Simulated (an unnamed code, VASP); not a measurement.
# Two plane-wave programs on ScSi2

INCAR

```
ALGO     = Normal         # electronic algorithm
EDIFF    = 1E-7           # SCF threshold, eV
EDIFFG   = -0.04          # ionic threshold
ENCUT    = 600            # plane-wave cutoff, eV
GGA      = PE             # functional
IBRION   = 2              # ionic algorithm
ISIF     = 3              # what is computed and relaxed
ISMEAR   = 0              # smearing method
LASPH    = True           # aspherical terms in the spheres
LCHARG   = False          # write CHGCAR
LREAL    = False          # projectors in reciprocal space
LWAVE    = False          # write WAVECAR
NELM     = 100            # most SCF steps
NSW      = 90             # ionic steps
PREC     = Accurate       # precision mode
SIGMA    = 0.1            # smearing width, eV
```

The input KPOINTS:

```
k-points
0
Gamma
  6 6 4
```

The input POSCAR:

```
ScSi2
1.0
    3.4171346600      0.0000000000      0.0000000000
   -1.7085673300      2.9593254200      0.0000000000
    0.0000000000      0.0000000000      6.4134317400
Sc Si
1 2
Direct
    0.0000000000      0.0000000000      0.0000000000
    0.3333333300      0.6666666700      0.3534775000
    0.6666666700      0.3333333300      0.6465225000
```

Input for the unnamed code:

```yaml
crystal:
  lattice:
    - [3.41713466, 0.0, 0.0]
    - [-1.70856733, 2.95932542, 0.0]
    - [0.0, 0.0, 6.41343174]
  atoms:
    - { symbol: Sc, position: [0.0, 0.0, 0.0] }
    - { symbol: Si, position: [0.33333333, 0.66666667, 0.3534775] }
    - { symbol: Si, position: [0.66666667, 0.33333333, 0.6465225] }
basis:
  ecutwfc: 420
kpoints:
  mp_grid: { grid: [6, 6, 4] }
hamiltonian:
  xc: pbe
scf:
  occupations: { method: gaussian, width: 0.1 }
  lower_state_search: "off"
output:
  forces: true
  stress: true
  eigenvalues: true
relax:
  adjacent_minimum: "off"
  f_tol: 0.04
  max_steps: 70
  cell: { stress_tol: 0.4 }
```

Alike in both runs: task relaxation of cell and atoms; functional PBE; k mesh 6 × 6 × 4; occupations gaussian, width 0.1 eV; no spin polarisation.

|  | VASP | unnamed code |
| --- | --- | --- |
| version | VASP 6.6.1 | unnamed code |
| potentials or method | VASP PAW PBE potentials, release 64 (Sc_sv, Si), cutoff 600 eV | scalar-relativistic, plane waves, PAW |
| valence electrons in the cell | 19 | 19 |

```tsv
	VASP	unnamed code	unnamed code less VASP
gap on the k mesh at the Fermi level, each at its own relaxed structure (eV)	none	none	-
relaxed volume (Å³/atom)	17.40	17.43	+0.024
relaxed cell length with the largest relative difference (Å)	6.310	6.315	+0.0044
```

A gap of «none» marks a metal or a gap that the smearing closes.

Noted on VASP's run: the volume moved by over 15 %.

How long it took:

- unnamed code: 26 s of wall time on 1 thread of an Intel Xeon at 2.5 GHz (Skylake/Cascade Lake), started by `dft run input.yaml --threads 1 --pin off --max-ram 2560MiB --backend cpu --events-out ev --progress --plain --runs-dir out`.

Each time is that of a single run on a shared host, so it is rough. The unnamed code's time covers its whole relaxation, of 5 steps. The unnamed code was a development build. These times show the scale of the cost.
